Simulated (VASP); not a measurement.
Set up this calculation in VASP 6.6.1, as the native input.

| Item | Value |
| --- | --- |
| Task | single point |
| Functional | PBE |
| Potentials or basis | VASP PAW PBE potentials, release 64 (La, B) |
| Cutoff | 500 eV |
| k mesh | 8 × 8 × 8 |
| Occupations | gaussian, width 0.1 eV |
| Spin | no spin polarisation |
| Dipole correction | no |
| Further INCAR settings | ALGO = Normal; EDIFF = 1e-06; NBANDS = 24 |

The structure of LaB6 lies in POSCAR:

```
LaB6
1.0
    4.1570000000      0.0000000000      0.0000000000
    0.0000000000      4.1570000000      0.0000000000
    0.0000000000      0.0000000000      4.1570000000
La B
1 6
Direct
    0.0000000000      0.0000000000      0.0000000000
    0.1975000000      0.5000000000      0.5000000000
    0.5000000000      0.1975000000      0.5000000000
    0.8025000000      0.5000000000      0.5000000000
    0.5000000000      0.8025000000      0.5000000000
    0.5000000000      0.5000000000      0.1975000000
    0.5000000000      0.5000000000      0.8025000000
```

These files were run (other wordings do the same):

INCAR

```
SYSTEM = LaB6
PREC = Accurate
ENCUT = 500
EDIFF = 1E-6
ISMEAR = 0
SIGMA = 0.1
LREAL = .False.
LASPH = .True.
NELM = 200
ALGO = Normal
ISIF = 2
LWAVE = .False.
LCHARG = .True.
GGA = PE
LELF = .True.
LVHAR = .True.
NBANDS = 24
GGA_COMPAT = .False.
LMAXMIX = 6
```

KPOINTS

```
Automatic mesh
0
Gamma
  8 8 8
  0 0 0
```

Potentials or basis: VASP PAW PBE potentials, release 64 (La, B).

Launch:

```bash
$ cat potpaw_PBE.64/La/POTCAR potpaw_PBE.64/B/POTCAR > POTCAR
$ mpirun -np 1 vasp_std > vasp.out
```

Results of the run:

- Pressure: -0.7 GPa
- Largest force: 0.599 eV/Å
- Band gap on the k mesh: zero (an odd number of electrons rules out a gap without spin polarisation)

Caveat: spin-orbit coupling is left out, which moves the levels of the heavy elements; an odd number of electrons without spin polarisation forces a metal; a magnetic or distorted state may lie lower.

It took 59 s on 1 thread of Intel Xeon 8481C, on a shared host, peak memory 0.21 GiB.
